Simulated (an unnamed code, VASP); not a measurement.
**ZnSe in VASP and in the unnamed code**

The input INCAR:

```
PREC     = Accurate       # precision mode
ENCUT    = 520            # plane-wave cutoff, eV
EDIFF    = 1E-7           # SCF threshold, eV
ISMEAR   = 0              # smearing method
SIGMA    = 0.05           # smearing width, eV
LREAL    = False          # projectors in reciprocal space
LASPH    = True           # aspherical terms in the spheres
NELM     = 60             # most SCF steps
ALGO     = Normal         # electronic algorithm
ISIF     = 2              # what is computed and relaxed
LWAVE    = False          # write WAVECAR
LCHARG   = False          # write CHGCAR
GGA      = PE             # functional
IVDW     = 12             # dispersion correction
NBANDS   = 26             # bands
```

KPOINTS

```
Automatic mesh
0
Gamma
  8 8 6
```

POSCAR

```
ZnSe
1.0
    4.1639788836      0.0000000000      0.0000000000
    0.0000000000      4.1639788836      0.0000000000
    0.0000000000      0.0000000000      5.9073751814
Zn Se
2 2
Direct
    0.0000000000      0.0000000000      0.0000000000
    0.5000000000      0.5000000000      0.0000000000
    0.0000000000      0.5000000000      0.2462800000
    0.5000000000      0.0000000000      0.7537200000
```

Input for the unnamed code:

```yaml
crystal:
  lattice:
    - [4.1639788836, 0.0, 0.0]
    - [0.0, 4.1639788836, 0.0]
    - [0.0, 0.0, 5.9073751814]
  atoms:
    - { symbol: Zn, position: [0.0, 0.0, 0.0] }
    - { symbol: Zn, position: [0.5, 0.5, 0.0] }
    - { symbol: Se, position: [0.0, 0.5, 0.24628] }
    - { symbol: Se, position: [0.5, 0.0, 0.75372] }
basis:
  ecutwfc: 420
kpoints:
  mp_grid: { grid: [8, 8, 6] }
hamiltonian:
  xc: pbe
  dispersion: d3bj
scf:
  occupations: { method: gaussian, width: 0.05 }
output:
  forces: true
  stress: true
  eigenvalues: true
```

Alike in both runs: task single point; functional PBE; dispersion D3(BJ); k mesh 8 × 8 × 6; occupations gaussian, width 0.05 eV; no spin polarisation.

```csv
,VASP,unnamed code
version,VASP 6.6.1,unnamed code
potentials or method,"VASP PAW PBE potentials, release 64 (Zn, Se)","scalar-relativistic, plane waves, PAW"
plane-wave cutoff (eV),520,420
valence electrons in the cell,36,56
```

```csv
,VASP,unnamed code,unnamed code less VASP
gap on the k mesh at the Fermi level (eV),1.61,1.62,+0.011
least direct gap on the mesh (eV),1.61,1.62,+0.011
pressure (GPa),-2.0,-2.2,-0.18
"traceless stress, the component that is largest in VASP (GPa)",0.86,0.86,+0.003
rms of the force components (eV/Å),0.035,0.020,-0.0156
```

Atom by atom the forces differ by 0.016 eV/Å (rms over components). VASP's potentials hold 36 valence electrons a cell and the unnamed code's 56, so a difference there can come from the potentials and not from the codes.
